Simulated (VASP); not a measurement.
Write the native input for VASP 6.6.1 that does the following.

| Quantity | Value |
| --- | --- |
| Task | single point |
| Functional | PBE |
| Potentials or basis | VASP PAW PBE potentials, release 64 (Mo_sv, W_sv) |
| Cutoff | 500 eV |
| k mesh | 4 × 4 × 3 |
| Occupations | gaussian, width 0.2 eV |
| Spin | no spin polarisation |
| Dipole correction | no |
| Further INCAR settings | ALGO = Normal; EDIFF = 1e-06; NBANDS = 43 |

The structure of Mo2W3 lies in POSCAR:

```
Mo2W3
1.0
    4.8474971743      0.0000000000      0.0000000000
    0.0000000000      4.8474971743      0.0000000000
    0.0000000000      0.0000000000      4.7704903401
Mo W
2 3
Direct
    0.5000000000      0.0000000000      0.0000000000
    0.0000000000      0.5000000000      0.0000000000
    0.5000000000      0.0000000000      0.5000000000
    0.0000000000      0.5000000000      0.5000000000
    0.0000000000      0.0000000000      0.5000000000
```

The cell was generated, and may not be a known phase.

One way to write it, as run:

INCAR

```
SYSTEM = Mo2W3
ALGO = Normal
EDIFF = 1E-6
ENCUT = 500
GGA = PE
GGA_COMPAT = .False.
ISIF = 2
ISMEAR = 0
LASPH = .True.
LCHARG = .False.
LREAL = .False.
LWAVE = .False.
NBANDS = 43
NELM = 120
PREC = Accurate
SIGMA = 0.2
```

KPOINTS

```
k-points
0
Gamma
  4 4 3
  0 0 0
```

Potentials or basis: VASP PAW PBE potentials, release 64 (Mo_sv, W_sv).

Command:

```sh
$ cat potpaw_PBE.64/Mo_sv/POTCAR potpaw_PBE.64/W_sv/POTCAR > POTCAR
$ mpirun -np 1 vasp_std > vasp.out
```

Results of the run:

- Pressure: 1.0 GPa
- Band gap on the k mesh: zero (bands 35 and 36 overlap by 1.49 eV)

Caveat: the k points lie up to 0.44 Å⁻¹ apart, too coarse for converged energies and pressures of a metal; spin-orbit coupling is left out, which moves the levels of the heavy elements.

It took 48 s on 1 thread of Intel Xeon 8481C (shared host), peak memory 0.22 GiB.
